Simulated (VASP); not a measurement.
Ga2SiS:

```
Ga Si S
1.0
     4.82442    0.00000    0.00000
    -2.41221    4.17807    0.00000
     0.00000    0.00000    4.03109
Ga Si S
2 1 1
Direct
  0.00000 0.00000 0.50000
  0.00000 0.00000 0.00000
  0.66667 0.33333 0.00000
  0.33333 0.66667 0.50000
```

The cell was generated, and may not be a known phase.

* Program: VASP 6.6.1
* Task: relaxation of cell and atoms
* Functional: PBE
* Potentials or basis: VASP PAW PBE potentials, release 64 (Ga_d, Si, S)
* Cutoff: 500 eV
* k mesh: 4 × 4 × 4
* Occupations: gaussian, width 0.15 eV
* Spin: no spin polarisation

At the start: pressure 12.1 GPa; volume 20.31 Å³/atom.

**Question.** Where does the relaxation end?

**Answer.** Over 11 steps the energy falls by 768.7 meV/atom and the volume is 21.60 Å³/atom (+6.3 %); space group P-6m2 (No. 187, to 0.1 Å) before and after.

The path:
```
step  energy change (eV)  largest force (eV/Å)  pressure (GPa)  volume (Å³)
   1              0.0000                0.0000           12.11        81.25
   2             -2.5523                0.0000           -5.20        97.28
   3             -2.5618                0.0000           -5.30        97.72
   4             -2.9456                0.0000           -1.33        87.23
   5             -2.9978                0.0000            0.64        83.55
   6             -3.0005                0.0000            2.05        81.76
   7             -3.0019                0.0000            1.51        82.42
   8             -3.0497                0.0000            1.43        83.33
   9             -3.0644                0.0000            1.49        84.13
  10             -3.0729                0.0000           -0.59        87.41
  11             -3.0748                0.0000            0.00        86.40
```

Final structure:
```yaml
crystal:
  lattice:
    - [4.17744, 0.00000, 0.00000]
    - [-2.08872, 3.61777, 0.00000]
    - [0.00000, 0.00000, 5.71709]
  atoms:
    - { symbol: Ga, position: [0.00000, 0.00000, 0.50000] }
    - { symbol: Ga, position: [0.00000, 0.00000, 0.00000] }
    - { symbol: Si, position: [0.66667, 0.33333, 0.00000] }
    - { symbol: S, position: [0.33333, 0.66667, 0.50000] }
```

Caveat: the k points lie up to 0.43 Å⁻¹ apart in the final cell, too coarse for converged energies and pressures of a metal; a cell axis changed by over 15 % at a fixed basis, so the end point is rough.

The PBE cell relaxation behind this (4 atoms in its input) needed 6.6 min of wall time on one MPI rank of Intel Xeon 8481C. Launch command: `mpirun -np 1 vasp_std > vasp.out`. The host was shared with other jobs.
